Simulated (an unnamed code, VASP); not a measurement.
NaI in VASP and in the unnamed code

File POSCAR:

```
NaI
1.0
    4.0405366932      0.0870735657      0.0000000000
    0.0870735657      4.0405366932      0.0000000000
    0.0000000000      0.0000000000      4.0405366932
Na I
1 1
Direct
    0.0000000000      0.0000000000      0.0000000000
    0.5000000000      0.5000000000      0.5000000000
```

Contents of INCAR.step1:

```
SYSTEM = NaI
ALGO = Normal ; EDIFF = 1E-4
ENCUT = 520 ; GGA = PE
ISMEAR = 0 ; LASPH = .True.
LCHARG = .False. ; LREAL = .False.
LWAVE = .True. ; NBANDS = 14
NELM = 60 ; PREC = Accurate
SIGMA = 0.01
```

INCAR.step2

```
SYSTEM = NaI
ALGO = Normal ; EDIFF = 1E-7
ENCUT = 520 ; ISIF = 2
ISMEAR = 0 ; ISTART = 1
LASPH = .True. ; LCHARG = .True.
LELF = .True. ; LMIXTAU = .True.
LREAL = .False. ; LVHAR = .True.
LWAVE = .False. ; METAGGA = R2SCAN
NBANDS = 14 ; NELM = 60
PREC = Accurate ; SIGMA = 0.01
```

KPOINTS

```
k-points
0
Gamma
  6 6 6
  0 0 0
```

Input for the unnamed code:

```yaml
crystal:
  lattice:
    - [4.0405366932, 0.0870735657, 0.0]
    - [0.0870735657, 4.0405366932, 0.0]
    - [0.0, 0.0, 4.0405366932]
  atoms:
    - { symbol: Na, position: [0.0, 0.0, 0.0] }
    - { symbol: I, position: [0.5, 0.5, 0.5] }
kpoints:
  mp_grid: { grid: [6, 6, 6] }
  band_path:
    path: [[0.0, 0.0, 0.0], [0.0, 0.5, 0.0], [0.5, 0.5, 0.0], [0.5, 0.5, 0.5]]
    npoints: 1
hamiltonian:
  xc: r2scan
scf:
  occupations: { method: fixed }
  n_extra_bands: 4
output:
  forces: true
  stress: true
  eigenvalues: true
  write_density: true
  write_potential: true
  elf: true
  volumetric_format: npy
```

Change from the starting cell: shear_xy strain +4.3%.

Alike in both runs: task single point; functional r2SCAN; k mesh 6 × 6 × 6; no spin polarisation.

|  | VASP | unnamed code |
| --- | --- | --- |
| version | VASP 6.6.1 | unnamed code |
| potentials or method | VASP PAW PBE potentials, release 64 (Na_pv, I) | plane waves, PAW |
| plane-wave cutoff (eV) | 520 | 500 |
| occupations | gaussian, width 0.01 eV | fixed |
| valence electrons in the cell | 14 | 26 |

VASP gave:

```
gap on the k mesh at the Fermi level (eV)                     : 3.08
pressure (GPa)                                                : 0.0
traceless stress, the component that is largest in VASP (GPa) : 0.16
```

**Question.** Which values does the unnamed code return?

**Answer.** gap on the k mesh at the Fermi level (eV): 3.07; pressure (GPa): 0.0; traceless stress, the component that is largest in VASP (GPa): 0.15.

VASP's potentials were made for PBE, not for r2SCAN. VASP's potentials hold 14 valence electrons a cell and the unnamed code's 26, so a difference there can come from the potentials and not from the codes.

Spin-orbit coupling is off throughout.

Run times:

|  | VASP | unnamed code |
| --- | --- | --- |
| wall time | not given | 5.1 s |
| run on | 1 core | 4 threads |
| processor | Intel Xeon 6975P-C (Granite Rapids) | Arm Neoverse N1 |
| launch command | `mpirun -np 1 vasp_std > vasp.out` | `dft run input.yaml --threads 4 --pin off --max-ram 3686MiB --backend cpu --events-out ev --progress --plain --runs-dir out` |

Each time is that of a single run on a shared host, so it is rough. A run may also have computed things that aren't shown. The unnamed code was a development build.
